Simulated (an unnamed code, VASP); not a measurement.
HgTe in VASP and in the unnamed code

Contents of POSCAR:

```
HgTe
1.0
    0.0000000000      3.2145000000      3.2145000000
    3.2145000000      0.0000000000      3.2145000000
    3.2145000000      3.2145000000      0.0000000000
Hg Te
1 1
Direct
    0.0000000000      0.0000000000      0.0000000000
    0.7500000000      0.7500000000      0.7500000000
```

INCAR.step1

```
  ALGO = Normal
  EDIFF = 1E-4
  ENCUT = 520
  GGA = PE
  ISMEAR = -1
  LASPH = T
  LCHARG = F
  LREAL = F
  LWAVE = T
  NBANDS = 16
  NELM = 60
  PREC = Accurate
  SIGMA = 0.05
```

INCAR.step2

```
  ALGO = Normal
  EDIFF = 1E-7
  ENCUT = 520
  ISIF = 2
  ISMEAR = -1
  ISTART = 1
  LASPH = T
  LCHARG = F
  LMIXTAU = T
  LREAL = F
  LWAVE = F
  METAGGA = R2SCAN
  NBANDS = 16
  NELM = 60
  PREC = Accurate
  SIGMA = 0.05
```

File KPOINTS:

```
k-points
0
Gamma
  4 4 4
```

The input input.yaml:

```yaml
crystal:
  lattice:
    - [0.0, 3.2145, 3.2145]
    - [3.2145, 0.0, 3.2145]
    - [3.2145, 3.2145, 0.0]
  atoms:
    - { symbol: Hg, position: [0.0, 0.0, 0.0] }
    - { symbol: Te, position: [0.75, 0.75, 0.75] }
hamiltonian:
  xc: r2scan
  pseudopotentials: { kind: paw }
kpoints:
  mp_grid: { grid: [4, 4, 4] }
  band_path:
    path:
      - [[0.0, 0.0, 0.0], [0.5, 0.0, 0.5], [0.5, 0.25, 0.75], [0.375, 0.375, 0.75], [0.0, 0.0, 0.0], [0.5, 0.5, 0.5], [0.625, 0.25, 0.625], [0.5, 0.25, 0.75], [0.5, 0.5, 0.5], [0.375, 0.375, 0.75]]
      - [[0.625, 0.25, 0.625], [0.5, 0.0, 0.5]]
    npoints: 14
scf:
  occupations: { method: fermi_dirac, width: 0.05 }
  n_extra_bands: 6
output:
  forces: true
  stress: true
  eigenvalues: true
  fatbands: false
```

Alike in both runs: functional r2SCAN; k mesh 4 × 4 × 4; occupations fermi-dirac, width 0.05 eV; no spin polarisation.

|  | VASP | unnamed code |
| --- | --- | --- |
| version | VASP 6.6.1 | unnamed code |
| potentials or method | VASP PAW PBE potentials, release 64 (Hg, Te) | unnamed-code PAW |
| plane-wave cutoff (eV) | 520 | 500 |
| valence electrons in the cell | 18 | 36 |
| task | single point | band structure |

The unnamed code gave:

```
gap on the k mesh at the Fermi level (eV) : none
pressure (GPa)                            : 3.6
```

Question: What did VASP give for the same quantities?

Answer: gap on the k mesh at the Fermi level (eV): none; pressure (GPa): 3.7.

VASP's potentials were made for PBE, not for r2SCAN. A gap of «none» marks a metal or a gap that the smearing closes. With one functional, cell and mesh, what is left measures potentials, basis and numerics. VASP's potentials hold 18 valence electrons a cell and the unnamed code's 36, so a difference there can come from the potentials and not from the codes.

The k mesh is coarse, so the values compare programs but aren't converged. Neither program's run includes spin-orbit coupling.

How long it took:

|  | VASP | unnamed code |
| --- | --- | --- |
| wall time | not given | 11 s |
| run on | 1 core | 2 threads |
| processor | Intel Xeon Platinum 8259CL (Skylake/Cascade Lake) | Arm Neoverse V2 |
| launch command | `mpirun -np 1 vasp_std > vasp.out` | `dft run input.yaml --threads 2 --pin off --max-ram 5632MiB --backend cpu --events-out ev --progress --plain --runs-dir out` |

Each time is that of a single run on a host shared with other jobs, which can slow it. A time includes anything else that the run computed. The unnamed code was a development build. These times show the scale of the cost.
